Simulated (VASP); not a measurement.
**InP: single point with r2SCAN**

InP, a slab with vacuum:

```
In P
1.0
     4.19552    0.00000    0.00000
    -2.09776    3.63342    0.00000
     0.00000    0.00000   24.60000
In P
1 1
Direct
  0.33333 0.66667 0.32492
  0.66667 0.33333 0.34175
```

* Program: VASP 6.6.1
* Task: single point
* Functional: r2SCAN
* Potentials or basis: VASP PAW PBE potentials, release 64 (In_d, P)
* Cutoff: 440 eV
* k mesh: 12 × 12 × 1
* Occupations: gaussian, width 0.01 eV
* Spin: no spin polarisation

| Quantity | Value |
| --- | --- |
| Largest force | 0.015 eV/Å |
| Band gap on the k mesh | 1.46 eV (least direct gap 1.73 eV) |
| Ionisation potential of the upper face | 5.80 eV |

Forces on the atoms (eV/Å):
```
In   0.000  0.000  0.015
P    0.000  0.000 -0.015
```

Levels at points of the mesh, in eV from the valence-band top:
```csv
k point,band 5,band 6,band 7,band 8,band 9,band 10,band 11,band 12,band 13,band 14
"(0.00, 0.00, 0.00)",-14.38,-10.60,-1.98,-0.27,-0.27,1.46,4.11,5.15,5.30,5.30
"(0.50, 0.00, 0.00)",-14.35,-9.24,-5.40,-1.68,-0.34,2.36,3.07,6.72,7.32,7.95
```

Wall time 16 min on 1 thread of Intel(R) Xeon(R) Processor (Emerald Rapids) (shared host), peak memory 0.46 GiB.

Caveat: the PAW data sets were made with another functional, which shifts forces and pressure a little; spin-orbit coupling is left out, which moves the levels of the heavy elements.
